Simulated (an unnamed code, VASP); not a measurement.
## One calculation of Nb, two programs

```xyz
1
Lattice="-1.6238 1.6238 1.6238 1.6238 -1.6238 1.6238 1.6238 1.6238 -1.6238" Properties=species:S:1:pos:R:3 pbc="T T T"
Nb    0.0000    0.0000    0.0000
```

Alike in both runs: functional LDA; k mesh 18 × 18 × 18; occupations gaussian, width 0.1 eV; no spin polarisation.

The unnamed code relaxed the structure, and its values are those at the end. VASP's run is a single point on that final structure, the one shown.

|  | VASP | unnamed code |
| --- | --- | --- |
| version | VASP 6.6.1 | unnamed code |
| potentials or method | VASP PAW LDA potentials, release 64 (Nb_sv), cutoff 500 eV | scalar-relativistic, plane waves, PAW |
| valence electrons in the cell | 13 | 13 |

VASP gave:

| Property | Result |
| --- | --- |
| gap on the k mesh at the Fermi level (eV) | none |
| pressure (GPa) | -0.2 |

Which values does the unnamed code return?

gap on the k mesh at the Fermi level (eV): none; pressure (GPa): 0.0.

LDA's correlation is that of Perdew and Zunger in VASP and of Perdew and Wang (1992) in the unnamed code. A gap of «none» marks a metal or a gap that the smearing closes.

How long it took:

|  | unnamed code | VASP |
| --- | --- | --- |
| wall time | 1.8 s | not given |
| run on | 4 threads | 1 core |
| processor | Intel Xeon 6975P-C (Granite Rapids) | Intel Xeon 8259CL |
| launch command | `dft run input.yaml --threads 4 --pin off --max-ram 10240MiB --backend cpu --events-out ev --progress --plain --runs-dir out` | `mpirun -np 1 vasp_std > vasp.out` |

Each time is that of a single run on a host shared with other jobs, which can slow it. The unnamed code's time covers its whole relaxation, of 5 steps. The unnamed code was a development build.
